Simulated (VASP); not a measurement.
**BN: single point with PBE+D3(BJ)**

The system is BN, a slab with vacuum.

```
B N
1.0
     2.32000    0.00000    0.00000
    -1.16000    2.00918    0.00000
     0.00000    0.00000   28.00000
B N
1 1
Direct
  0.33333 0.66667 0.50511
  0.66667 0.33333 0.49489
```

| Property | Result |
| --- | --- |
| Program | VASP 6.6.1 |
| Task | single point |
| Functional | PBE |
| Dispersion | D3(BJ) |
| Potentials or basis | VASP PAW PBE potentials, release 64 (B, N) |
| Cutoff | 520 eV |
| k mesh | 12 × 12 × 1 |
| Occupations | gaussian, width 0.02 eV |
| Spin | no spin polarisation |
| Dipole correction | yes |
| Further INCAR settings | ALGO = Normal; EDIFF = 1e-06; NBANDS = 11; NELMDL = -8 |

The largest force is 3.516 eV/Å. The band gap on the k mesh is 3.14 eV (least direct gap 3.40 eV) and the dispersion energy per atom is -0.086 eV.

Forces in eV/Å, atoms in the order of the input:
```
B    0.000  0.000 -3.516
N    0.000  0.000  3.516
```

Levels at points of the mesh, in eV from the valence-band top:
```tsv
k point	band 1	band 2	band 3	band 4	band 5	band 6	band 7	band 8
(0.00, 0.00, 0.00)	-18.94	-6.40	-0.26	-0.26	3.14	4.45	5.07	5.92
(0.50, 0.00, 0.00)	-15.01	-9.55	-3.72	-1.05	4.40	11.21	12.86	13.44
```

Wall time 35 s on 1 thread of AMD EPYC 7R13 Processor (Zen 3) (shared host), peak memory 0.22 GiB.
